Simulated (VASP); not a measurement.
A run of VASP 6.6.1 is set up as follows.

File INCAR:

```
PREC     = Accurate       # precision mode
ENCUT    = 600            # plane-wave cutoff, eV
EDIFF    = 1E-6           # SCF threshold, eV
ISMEAR   = 0              # smearing method
SIGMA    = 0.1            # smearing width, eV
LREAL    = F              # projectors in reciprocal space
LASPH    = T              # aspherical terms in the spheres
NELM     = 120            # most SCF steps
ALGO     = Normal         # electronic algorithm
ISIF     = 2              # what is computed and relaxed
LWAVE    = F              # write WAVECAR
LCHARG   = F              # write CHGCAR
GGA      = PS             # functional
NBANDS   = 16             # bands
GGA_COMPAT= F
```

The input KPOINTS:

```
Automatic mesh
0
Gamma
  4 4 4
```

Contents of POSCAR:

```
MgSe
1.0
    4.0133718485      0.0000000000      0.0000000000
    0.0000000000      5.6757649233      0.0000000000
    0.0000000000      0.0000000000      4.3517934713
Mg Se
2 2
Direct
    0.0000000000      0.0000000000      0.0000000000
    0.5000000000      0.5000000000      0.4999899000
    0.5000000000      0.2500000000      0.0000000000
    0.0000000000      0.7500000000      0.4999899000
```

Potentials or basis: VASP PAW PBE potentials, release 64 (Mg, Se).

Launch:

```sh
$ cat potpaw_PBE.64/Mg/POTCAR potpaw_PBE.64/Se/POTCAR > POTCAR
$ mpirun -np 1 vasp_std > vasp.out
```

Q: Estimate the largest force.

A: 0.608 eV/Å.

Q: What does it give for the pressure?

A: 3.3 GPa.

Q: Predict the band gap on the k mesh.

A: 2.60 eV.

Stress tensor (GPa, compression positive):
```
 7.44  0.00  0.00
 0.00  3.44  0.00
 0.00  0.00 -1.01
```

Caveat: the cell stands under pressure; the PAW data sets were made with another functional, which shifts forces and pressure a little.

Cost: the PBEsol single point behind this (4 atoms in its input) took 21 s of wall time on one MPI rank of Intel Xeon 6975P-C (Granite Rapids). The host was shared with other jobs, which can slow a run.
